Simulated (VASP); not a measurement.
A run of VASP 6.6.1 is set up as follows.

Contents of POSCAR:

```
Te
1.0
    8.9364940000      0.0000000000      0.0000000000
   -4.4682470000      7.7392310000      0.0000000000
    0.0000000000      0.0000000000      5.9447410000
Te
12
Direct
    0.1337502234      0.0016380180      0.3325795018
   -0.0065210550      0.1218447931      0.6701911824
    0.3676294359      0.3657228993     -0.0048227501
    0.1337396197      0.5054508646      0.3314556513
    0.0099251821      0.6307174447      0.6736712331
    0.3769893414      0.8747242459     -0.0002969011
    0.6268113525     -0.0045004471      0.3285253302
    0.4991199697      0.1308093789      0.6681766287
    0.8669626399      0.3740029210      0.0029066027
    0.6421579066      0.5059770150      0.3349182075
    0.4995966959      0.6351868810      0.6630887704
    0.8648039041      0.8667985230      0.0002836120
```

File INCAR.step1:

```
SYSTEM = Te
ALGO = Normal
EDIFF = 1E-4
ENCUT = 520
GGA = PE
ISMEAR = -1
LASPH = .True.
LCHARG = .False.
LREAL = .False.
LWAVE = .True.
NBANDS = 48
NELM = 80
PREC = Accurate
SIGMA = 0.112
```

Contents of INCAR.step2:

```
SYSTEM = Te
ALGO = Normal
EDIFF = 1E-7
ENCUT = 520
ISIF = 2
ISMEAR = -1
ISTART = 1
LASPH = .True.
LCHARG = .False.
LMIXTAU = .True.
LREAL = .False.
LWAVE = .False.
METAGGA = R2SCAN
NBANDS = 48
NELM = 80
PREC = Accurate
SIGMA = 0.112
```

File KPOINTS:

```
k-points
0
Gamma
  3 3 2
  0 0 0
```

Potentials or basis: VASP PAW PBE potentials, release 64 (Te).

Launch:

```console
$ cat potpaw_PBE.64/Te/POTCAR > POTCAR
$ cp INCAR.step1 INCAR
$ mpirun -np 1 vasp_std > vasp.out
$ cp INCAR.step2 INCAR
$ mpirun -np 1 vasp_std > vasp.out
```

Q: Estimate the band gap on the k mesh.

A: 0.31 eV.

Q: Predict the largest force.

A: 0.612 eV/Å.

Q: What does it give for the pressure?

A: 1.4 GPa.

Stress tensor (GPa, compression positive):
```
 0.92 -0.04  0.02
-0.04  1.35 -0.35
 0.02 -0.35  1.82
```

Caveat: the k points lie up to 0.53 Å⁻¹ apart; the atoms stand as in a frame of molecular dynamics; the PAW data sets were made with another functional, which shifts forces and pressure a little; spin-orbit coupling is left out, which moves the levels of the heavy elements. A k mesh can miss the band edges.

Timing: the r2SCAN single point behind this (12 atoms in its input) took 28 min (wall time) on one MPI rank of Intel Xeon 6975P-C (Granite Rapids). The host was shared, so the time is rough.
